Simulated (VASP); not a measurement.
# KMo2 (P-3m1) in VASP: single point with PBE

Aim: the single point of KMo2 with PBE.

Program: VASP 6.6.1. These are calculated values, not measurements. Logs are shortened: lines on timing, memory, paths and dates and some standing lists are left out, and cuts for length are marked.

### Step 1. The cell of the first run

Symmetry: P-3m1, No. 164, trigonal system. The conventional cell has a = 3.219 Å, b = 3.219 Å, c = 7.994 Å, α = 90.00°, β = 90.00°, γ = 120.00°. Within 4.2 Å of K (site symmetry -3m) lie 6 K at 3.22 Å and 6 Mo at 3.70 Å. Mo (site symmetry 3m) has 9 Mo at 2.45 to 3.22 Å within 3.3 Å.

The cell was generated, and may not be a known phase.

### Step 2. Single point, PBE

INCAR

```
PREC = Accurate
ENCUT = 520
EDIFF = 1E-7
ISMEAR = 0
SIGMA = 0.1
LREAL = False
LASPH = True
NELM = 80
ALGO = Fast
ISIF = 2
LWAVE = False
LCHARG = False
GGA = PE
NBANDS = 26
```

KPOINTS

```
Automatic mesh
0
Gamma
  18 18 6
```

POSCAR

```
KMo2
1.0
    3.2189659800      0.0000000000      0.0000000000
   -1.6094829900      2.7877063126      0.0000000000
    0.0000000000      0.0000000000      7.9935933342
K Mo
1 2
Direct
    0.0000000000      0.0000000000      0.0000000000
    0.3333333333      0.6666666667      0.4002385005
    0.6666666667      0.3333333333      0.5997614995
```

Potentials or basis: VASP PAW PBE potentials, release 64 (K_sv, Mo_sv).

Launch:

```
$ cat potpaw_PBE.64/K_sv/POTCAR potpaw_PBE.64/Mo_sv/POTCAR > POTCAR
$ mpirun -np 1 vasp_std > vasp.out
```

OUTCAR:

```text
PREC = Accurate
   ENCUT = 520
   EDIFF = 1E-7
   ISMEAR = 0
   LREAL = False
   LASPH = True
   NELM = 80
   ISIF = 2
   GGA = PE

 ion  position               nearest neighbor table
   1  0.000  0.000  0.000-
   2  0.333  0.667  0.400-   3 2.45   3 2.45   3 2.45
   3  0.667  0.333  0.600-   2 2.45   2 2.45   2 2.45

  LATTYP: Found a hexagonal cell.
 ALAT       =     3.2189659800
 C/A-ratio  =     2.4832798432

  Lattice vectors:

 A1 = (   3.2189659800,   0.0000000000,   0.0000000000)
 A2 = (  -1.6094829900,   2.7877063126,   0.0000000000)
 A3 = (   0.0000000000,   0.0000000000,   7.9935933342)

Analysis of symmetry for initial positions (statically):
=====================================================================
 Subroutine PRICEL returns:
 Original cell was already a primitive cell.

 Routine SETGRP: Setting up the symmetry group for a
 hexagonal supercell.

 Subroutine GETGRP returns: Found 12 space group operations
 (whereof 12 operations were pure point group operations)
 out of a pool of 24 trial point group operations.

The static configuration has the point symmetry D_3d.

Analysis of symmetry for dynamics (positions and initial velocities):
=====================================================================
 Subroutine PRICEL returns:
 Original cell was already a primitive cell.

 Routine SETGRP: Setting up the symmetry group for a
 hexagonal supercell.

 Subroutine GETGRP returns: Found 12 space group operations
 (whereof 12 operations were pure point group operations)
 out of a pool of 24 trial point group operations.

The dynamic configuration has the point symmetry D_3d.

 Subroutine INISYM returns: Found 12 space group operations
 (whereof 12 operations are pure point group operations),
 and found     1 'primitive' translations

----------------------------------------------------------------------------------------

                                     Primitive cell

  volume of cell :      71.7308

  direct lattice vectors                    reciprocal lattice vectors
     3.218965980  0.000000000  0.000000000     0.310658766  0.179358922  0.000000000
    -1.609482990  2.787706313  0.000000000     0.000000000  0.358717845  0.000000000
     0.000000000  0.000000000  7.993593334     0.000000000  0.000000000  0.125100184

  length of vectors
     3.218965980  3.218965980  7.993593334     0.358717845  0.358717845  0.125100184

  position of ions in fractional coordinates (direct lattice)
     0.000000000  0.000000000  0.000000000
     0.333333333  0.666666667  0.400238501
     0.666666667  0.333333333  0.599761499

  ion indices of the primitive-cell ions
   primitive index   ion index
                 1           1
                 2           2
                 3           3

----------------------------------------------------------------------------------------

 KPOINTS: Automatic mesh

Automatic generation of k-mesh.
 Grid dimensions read from file:
 generate k-points for:   18   18    6

 Generating k-lattice:

  Cartesian coordinates                     Fractional coordinates (reciprocal lattice)
     0.017258820  0.009964385  0.000000000     0.055555556 -0.000000000  0.000000000
     0.000000000  0.019928769  0.000000000     0.000000000  0.055555556  0.000000000
     0.000000000  0.000000000  0.020850031     0.000000000  0.000000000  0.166666667

  Length of vectors
     0.019928769  0.019928769  0.020850031

  Shift w.r.t. Gamma in fractional coordinates (k-lattice)
     0.000000000  0.000000000  0.000000000

 Subroutine IBZKPT returns following result:
 ===========================================

 Found    202 irreducible k-points:

 Following reciprocal coordinates:
            Coordinates               Weight
  0.000000  0.000000  0.000000      1.000000
  0.055556  0.000000  0.000000      6.000000
  0.111111  0.000000  0.000000      6.000000
  0.166667  0.000000  0.000000      6.000000
  0.222222  0.000000  0.000000      6.000000
  0.277778  0.000000  0.000000      6.000000
[... 16 lines left out ...]
  0.333333  0.111111  0.000000     12.000000
  0.388889  0.111111  0.000000     12.000000
 [... further k-points ...]
   k-points           NKPTS =    202   k-points in BZ     NKDIM =    202   number of bands    NBANDS=     26
   number of dos      NEDOS =    301   number of ions     NIONS =      3
   total plane-waves  NPLWV =  34560
   dimension x,y,z NGX =    24 NGY =   24 NGZ =   60
   dimension x,y,z NGXF=    48 NGYF=   48 NGZF=  120
   ions per type =               1   2
   NGX,Y,Z   is equivalent  to a cutoff of  12.39, 12.39, 12.48 a.u.
   NGXF,Y,Z  is equivalent  to a cutoff of  24.79, 24.79, 24.96 a.u.
 SYSTEM =  unknown system
   PREC   = accura    normal or accurate (medium, high low for compatibility)
   ISTART =      0    job   : 0-new  1-cont  2-samecut
   ICHARG =      2    charge: 1-file 2-atom 10-const
   ISPIN  =      1    spin polarized calculation?
   LNONCOLLINEAR =      F non collinear calculations
   LSORBIT =      F    spin-orbit coupling
   LASPH  =      T    aspherical Exc in radial PAW
   ENCUT  =  520.0 eV  38.22 Ry    6.18 a.u.   5.99  5.99 14.86*2*pi/ulx,y,z
   NELM   =     80;   NELMIN=  2; NELMDL= -5     # of ELM steps
   EDIFF  = 0.1E-06   stopping-criterion for ELM
   LREAL  =      F    real-space projection
   EDIFFG = 0.1E-05   stopping-criterion for IOM
   NSW    =      0    number of steps for IOM
   IBRION =     -1    ionic relax: 0-MD 1-quasi-New 2-CG
   NFREE  =      0    steps in history (QN), initial steepest desc. (CG)
   ISIF   =      2    stress and relaxation
   ISYM   =      2    0-nonsym 1-usesym 2-fastsym
   POTIM  = 0.5000    time-step for ionic-motion
   TEBEG  =    0.0;   TEEND  =   0.0 temperature during run
   PSTRESS=    0.0 pullay stress
   NELECT =      37.0000    total number of electrons
   NUPDOWN=      -1.0000    fix difference up-down
   EMIN   =  10.00;   EMAX   =-10.00  energy-range for DOS
   EFERMI =   0.00;   METHOD = LEGACY
   ISMEAR =     0;   SIGMA  =   0.10  broadening in eV -4-tet -1-fermi 0-gaus
   EFERMI_NEDOS =   21; number of points for ismear=-14 and -15
   IALGO  =     68    algorithm
   IMIX   =      4    mixing-type and parameters
     AMIX     =   0.40;   BMIX     =  1.00
     AMIX_MAG =   1.60;   BMIX_MAG =  1.00
  volume/ion in A,a.u.               =      23.91       161.35
  Fermi-wavevector in a.u.,A,eV,Ry     =   1.312926  2.481070 23.453379  1.723775
  Thomas-Fermi vector in A             =   2.443284
   LORBIT       =      0    0 simple, 1 ext, 2 COOP (PROOUT), +10 PAW based schemes
   GGA     = PE    functional components
   LHFCALC =     F    Hartree Fock is set to
   AEXX    =    0.0000 exact exchange contribution
   IVDW    =     0    specifies the selected vdW correction
   LEPSILON=     F    determine dielectric tensor
   LRPA    =     F    only Hartree local field effects (RPA)
 non-spin polarized calculation
 RMM-DIIS sequential band-by-band and
 Gauss-broadening in eV      SIGMA  =   0.10
  energy-cutoff  :      520.00
  volume of cell :       71.73
 maximum number of plane-waves:      1962
   NGX = 11   NGY = 11   NGZ = 29

 number of electron      36.9999998 magnetization

 Free energy of the ion-electron system (eV)
  ---------------------------------------------------
  ext. energy  EPLUGINS =         0.00000000
  ---------------------------------------------------
  free energy    TOTEN  =       -20.06879716 eV

  energy without entropy =      -20.05962280  energy(sigma->0) =      -20.06420998

 E-fermi :   6.0706     XC(G=0): -10.1968

 val. band max:        6.0673872452   @ k =   0.2222   0.1667   0.3333
 cond. band min:       6.0786032011   @ k =   0.1111   0.1111   0.1667
 fundamental gap:      0.0112159558
 Fermi energy:         6.0706203655

 k-point     1 :       0.0000    0.0000    0.0000
  band No.  band energies     occupation
      1     -54.9459      2.00000
      2     -54.4083      2.00000
      3     -29.4007      2.00000
      4     -28.9911      2.00000
      5     -28.9911      2.00000
      6     -28.3053      2.00000
[... 18 lines left out ...]
     25       9.7848      0.00000
     26      10.1155      0.00000

 k-point     2 :       0.0556    0.0000    0.0000
  band No.  band energies     occupation
      1     -54.9414      2.00000
      2     -54.4110      2.00000
      3     -29.4028      2.00000
      4     -29.0133      2.00000
      5     -28.9982      2.00000
      6     -28.3059      2.00000
[... 18 lines left out ...]
     25       9.7986      0.00000
     26      10.5827      0.00000

 k-point     3 :       0.1111    0.0000    0.0000
  band No.  band energies     occupation
      1     -54.9283      2.00000
      2     -54.4192      2.00000
      3     -29.4095      2.00000
      4     -29.0732      2.00000
      5     -29.0183      2.00000
      6     -28.3079      2.00000
[... 18 lines left out ...]
     25       9.8259      0.00000
     26      11.0869      0.00000

 k-point     4 :       0.1667    0.0000    0.0000
  band No.  band energies     occupation
      1     -54.9072      2.00000
      2     -54.4327      2.00000
      3     -29.4219      2.00000
      4     -29.1558      2.00000
      5     -29.0478      2.00000
      6     -28.3094      2.00000
[... 18 lines left out ...]
     25       9.8358      0.00000
     26      10.4678      0.00000

 k-point     5 :       0.2222    0.0000    0.0000
  band No.  band energies     occupation
      1     -54.8793      2.00000
      2     -54.4513      2.00000
      3     -29.4408      2.00000
      4     -29.2459      2.00000
      5     -29.0825      2.00000
      6     -28.3065      2.00000
[... 18 lines left out ...]
     25       9.8012      0.00000
     26      10.1518      0.00000

 k-point     6 :       0.2778    0.0000    0.0000
  band No.  band energies     occupation
      1     -54.8465      2.00000
      2     -54.4742      2.00000
      3     -29.4675      2.00000
      4     -29.3298      2.00000
      5     -29.1178      2.00000
      6     -28.2957      2.00000
[... 427 lines left out ...]
 k-point    21 :       0.2222    0.1111    0.0000
  band No.  band energies     occupation
      1     -54.8355      2.00000
      2     -54.4821      2.00000
      3     -29.4704      2.00000
      4     -29.3407      2.00000
      5     -29.1523      2.00000
      6     -28.2817      2.00000
[... 18 lines left out ...]
     25       9.6366      0.00000
     26       9.7820      0.00000

 k-point    22 :       0.2778    0.1111    0.0000
  band No.  band energies     occupation
      1     -54.8005      2.00000
      2     -54.5083      2.00000
      3     -29.4991      2.00000
      4     -29.4009      2.00000
      5     -29.1876      2.00000
      6     -28.2714      2.00000
[... 18 lines left out ...]
     25       9.5264      0.00000
     26       9.9554      0.00000

 k-point    23 :       0.3333    0.1111    0.0000
  band No.  band energies     occupation
      1     -54.7660      2.00000
      2     -54.5356      2.00000
      3     -29.5307      2.00000
      4     -29.4404      2.00000
      5     -29.2155      2.00000
      6     -28.2615      2.00000
[... 18 lines left out ...]
     25       9.4844      0.00000
     26      10.1389      0.00000

 k-point    24 :       0.3889    0.1111    0.0000
  band No.  band energies     occupation
      1     -54.7379      2.00000
      2     -54.5590      2.00000
      3     -29.5560      2.00000
      4     -29.4609      2.00000
      5     -29.2334      2.00000
      6     -28.2549      2.00000
[... 18 lines left out ...]
     25       9.5835      0.00000
     26      10.1604      0.00000

 [... further k-points ...]

------------------------ aborting loop because EDIFF is reached ----------------------------------------

  FORCE on cell =-STRESS in cart. coord.  units (eV):
  Direction    XX          YY          ZZ          XY          YZ          ZX
  --------------------------------------------------------------------------------------
  -------------------------------------------------------------------------------------
  Total        0.1481395      0.1481395      0.1732095      0.0000000      0.0000000      0.0000000
  in kB        3.3088424      3.3088424      3.8688047      0.0000000      0.0000000      0.0000000
  external PRESSURE =       3.4954965 kB  Pullay stress =       0.0000000 kB

 VOLUME and BASIS-vectors are now :
 -----------------------------------------------------------------------------
  energy-cutoff  :      520.00
  volume of cell :       71.73
      direct lattice vectors                 reciprocal lattice vectors
     3.218965980  0.000000000  0.000000000     0.310658766  0.179358922  0.000000000
    -1.609482990  2.787706313  0.000000000     0.000000000  0.358717845  0.000000000
     0.000000000  0.000000000  7.993593334     0.000000000  0.000000000  0.125100184

 POSITION                                       TOTAL-FORCE (eV/Angst)
 -----------------------------------------------------------------------------------
      0.00000      0.00000      0.00000        -0.000000      0.000000      0.000000
     -0.00000      1.85847      3.19934         0.000000     -0.000000     -0.096620
      1.60948      0.92924      4.79425        -0.000000      0.000000      0.096620
 -----------------------------------------------------------------------------------
    total drift:                                0.000000     -0.000000     -0.000000

  FREE ENERGIE OF THE ION-ELECTRON SYSTEM (eV)
  ---------------------------------------------------
  free  energy   TOTEN  =       -20.0687971638 eV

  energy  without entropy=      -20.0596227986  energy(sigma->0) =      -20.06420998
```

Run time: 4.2 min. Hardware: 1 thread of Intel Xeon Platinum 8488C (Sapphire Rapids), shared host; peak memory 0.43 GiB.

Results:

| Property | Result |
| --- | --- |
| Free energy | -20.0688 eV |
| Pressure | 0.3 GPa |
| Largest force | 0.097 eV/Å |
| Band gap on the k mesh | zero (an odd number of electrons rules out a gap without spin polarisation) |

Forces in eV/Å, atoms in the order of the input:
```
K    0.000  0.000  0.000
Mo   0.000  0.000 -0.097
Mo   0.000  0.000  0.097
```

Levels at points of the mesh, in eV from the Fermi level:
| k point | band 14 | band 15 | band 16 | band 17 | band 18 | band 19 | band 20 | band 21 | band 22 | band 23 |
| --- | --- | --- | --- | --- | --- | --- | --- | --- | --- | --- |
| (0.00, 0.00, 0.00) | -4.19 | -2.23 | -2.23 | -2.01 | -2.01 | -1.67 | -1.19 | 1.75 | 2.18 | 2.18 |
| (0.50, 0.00, 0.00) | -2.74 | -2.22 | -1.75 | -0.82 | -0.69 | 0.93 | 1.30 | 1.55 | 1.69 | 1.73 |
| (0.00, 0.00, 0.50) | -4.22 | -2.72 | -2.23 | -2.23 | -2.01 | -2.01 | -0.01 | 1.45 | 2.19 | 2.19 |
| (0.50, 0.00, 0.50) | -2.83 | -2.13 | -1.75 | -1.15 | -0.27 | 0.58 | 1.55 | 1.75 | 1.91 | 2.14 |
